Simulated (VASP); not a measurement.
Sn4Pd: relaxation of cell and atoms with LDA

Sn4Pd:

```xyz
10
Lattice="3.2208 -5.7226 0.0000 3.2208 5.7226 0.0000 0.0000 0.0000 6.3886" Properties=species:S:1:pos:R:3 pbc="T T T"
Sn    5.3545   -1.4500    5.3032
Sn    1.0872    1.4500    5.3032
Sn    5.3545    1.4500    1.0854
Sn    1.0872   -1.4500    1.0854
Sn    4.3080    1.4500    4.2797
Sn    2.1337   -1.4500    4.2797
Sn    4.3080   -1.4500    2.1089
Sn    2.1337    1.4500    2.1089
Pd    3.2208    0.0000    0.0000
Pd    0.0000    0.0000    3.1943
```

```json
{
  "Program": "VASP 6.6.1",
  "Task": "relaxation of cell and atoms",
  "Functional": "LDA",
  "Potentials or basis": "VASP PAW LDA potentials, release 64 (Sn_d, Pd)",
  "Cutoff": "600 eV",
  "k mesh": "8 × 8 × 8",
  "Occupations": "gaussian, width 0.1 eV",
  "Spin": "no spin polarisation",
  "Dipole correction": "no",
  "Further INCAR settings": "ALGO = Fast; EDIFF = 1e-07; IBRION = 2; EDIFFG = -0.003; NSW = 80; ISIF = 3"
}
```

```json
{
  "Relaxed volume": "22.95 Å³/atom",
  "Relaxed cell": "a = 6.510 Å, b = 6.510 Å, c = 6.339 Å, α = 90.00°, β = 90.00°, γ = 121.33°",
  "Space group after relaxing (to 0.1 Å)": "Ccce (No. 68)",
  "Energy gained by relaxing": "4.3 meV/atom",
  "Ionic steps": "20",
  "Pressure after relaxing": "0.0 GPa",
  "Band gap on the k mesh": "zero (bands 66 and 67 overlap by 0.75 eV)"
}
```

Step by step:
| step | energy change (eV) | largest force (eV/Å) | pressure (GPa) | volume (Å³) |
| --- | --- | --- | --- | --- |
| 1 | 0.0000 | 0.1183 | -2.11 | 235.50 |
| 2 | -0.0176 | 0.1091 | 1.75 | 225.11 |
| 3 | -0.0425 | 0.0221 | -0.02 | 229.52 |
| 4 | -0.0425 | 0.0229 | 0.03 | 229.40 |
| 5 | -0.0428 | 0.0174 | 0.03 | 229.39 |
| 6 | -0.0429 | 0.0107 | 0.03 | 229.37 |
| 7 | -0.0429 | 0.0088 | 0.02 | 229.37 |
| 8 | -0.0430 | 0.0084 | -0.01 | 229.49 |
| 9 | -0.0431 | 0.0093 | -0.05 | 229.57 |
| 10 | -0.0431 | 0.0068 | -0.01 | 229.47 |
| 11 | -0.0431 | 0.0058 | 0.00 | 229.43 |
| 12 | -0.0431 | 0.0040 | 0.03 | 229.34 |
| 13 | -0.0431 | 0.0056 | 0.02 | 229.38 |
| 14 | -0.0431 | 0.0043 | 0.03 | 229.37 |
| 15 | -0.0431 | 0.0053 | 0.02 | 229.37 |
| 16 | -0.0432 | 0.0025 | 0.02 | 229.40 |
| 17 | -0.0432 | 0.0014 | 0.01 | 229.41 |
| 18 | -0.0432 | 0.0011 | 0.01 | 229.44 |
| 19 | -0.0432 | 0.0014 | -0.02 | 229.51 |
| 20 | -0.0432 | 0.0013 | -0.01 | 229.46 |

Final structure:
```cif
data_structure
_symmetry_space_group_name_H-M 'P 1'
_symmetry_Int_Tables_number 1
_cell_length_a 6.5096
_cell_length_b 6.5096
_cell_length_c 6.3394
_cell_angle_alpha 90.000
_cell_angle_beta 90.000
_cell_angle_gamma 121.329
_cell_volume 229.46
loop_
_atom_site_label
_atom_site_type_symbol
_atom_site_fract_x
_atom_site_fract_y
_atom_site_fract_z
_atom_site_occupancy
Sn1 Sn 0.95783 0.70536 0.83094 1
Sn2 Sn 0.04217 0.29464 0.83094 1
Sn3 Sn 0.70536 0.95783 0.16906 1
Sn4 Sn 0.29464 0.04217 0.16906 1
Sn5 Sn 0.54217 0.79464 0.66906 1
Sn6 Sn 0.45783 0.20536 0.66906 1
Sn7 Sn 0.79464 0.54217 0.33094 1
Sn8 Sn 0.20536 0.45783 0.33094 1
Pd1 Pd 0.50000 0.50000 0.00000 1
Pd2 Pd 0.00000 0.00000 0.50000 1
```

Levels at points of the mesh, in eV from the Fermi level:
```tsv
k point	band 64	band 65	band 66	band 67	band 68	band 69
(0.00, 0.00, 0.00)	-2.03	-0.84	-0.42	-0.29	-0.20	0.11
(0.50, 0.00, 0.00)	-1.48	-0.96	-0.96	1.17	1.17	1.57
(0.50, 0.50, 0.00)	-1.41	-0.90	-0.19	0.12	1.04	1.41
(0.00, 0.00, 0.50)	-2.55	-1.07	-1.07	2.66	2.66	2.92
(0.50, 0.00, 0.50)	-0.96	-0.35	-0.35	0.35	0.35	1.26
(0.50, 0.50, 0.50)	-0.80	-0.18	-0.18	0.58	0.58	1.02
```

Run time: 2.2 h on 4 MPI ranks on Intel(R) Xeon(R) Platinum 8559C (Emerald Rapids), on a shared host, peak memory 1.6 GiB a rank.

Caveat: spin-orbit coupling is left out, which moves the levels of the heavy elements. Zero-point motion and thermal expansion aren't in these numbers.
